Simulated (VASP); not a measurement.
## HoAuF4: single point with PBE

Crystal: HoAuF4.

```
Ho Au F
1.0
     0.00000    3.35480    3.35480
     3.35480    0.00000    3.35480
     3.35480    3.35480    0.00000
Ho Au F
1 1 4
Cartesian
  5.0322 5.0322 5.0322
  3.3548 3.3548 3.3548
  0.8352 0.8352 0.8352
  2.5196 2.5196 0.8352
  2.5196 0.8352 2.5196
  0.8352 2.5196 2.5196
```

The cell was built from a structure type or drawn by symmetry, and may not be a known phase.

```yaml
Program: VASP 6.6.1
Task: single point
Functional: PBE
Potentials_or_basis: VASP PAW PBE potentials, release 64 (Ho_3, Au, F), 4f in core
Cutoff: 600 eV
k_mesh: 3 × 3 × 3
Occupations: gaussian, width 0.15 eV
Spin: no spin polarisation
```

```yaml
Pressure: -0.3 GPa
Largest_force: 0.055 eV/Å
Band_gap_on_the_k_mesh: zero (filled and empty bands touch)
```

Forces on the atoms (eV/Å):
```
Ho   0.000  0.000  0.000
Au   0.000  0.000  0.000
F   -0.032 -0.032 -0.032
F    0.032  0.032 -0.032
F    0.032 -0.032  0.032
F   -0.032  0.032  0.032
```

Levels at points of the mesh, in eV from the Fermi level:
```tsv
k point	band 20	band 21	band 22	band 23	band 24	band 25	band 26	band 27	band 28	band 29
(0.00, 0.00, 0.00)	-1.22	-1.22	-1.22	-0.07	-0.07	-0.07	3.88	3.88	3.88	5.51
```

Wall time 30 s on 1 thread of Intel(R) Xeon(R) Platinum 8259CL CPU @ 2.50GHz (Skylake/Cascade Lake) (shared host), peak memory 0.24 GiB.

Caveat: the k points lie up to 0.54 Å⁻¹ apart; spin-orbit coupling is left out, which moves the levels of the heavy elements; the 4f electrons are frozen in the core, so they carry no moment and show no levels; the run has no spin polarisation. Spin polarisation is off, so any magnetic state and its effect on volume and gap are missing.
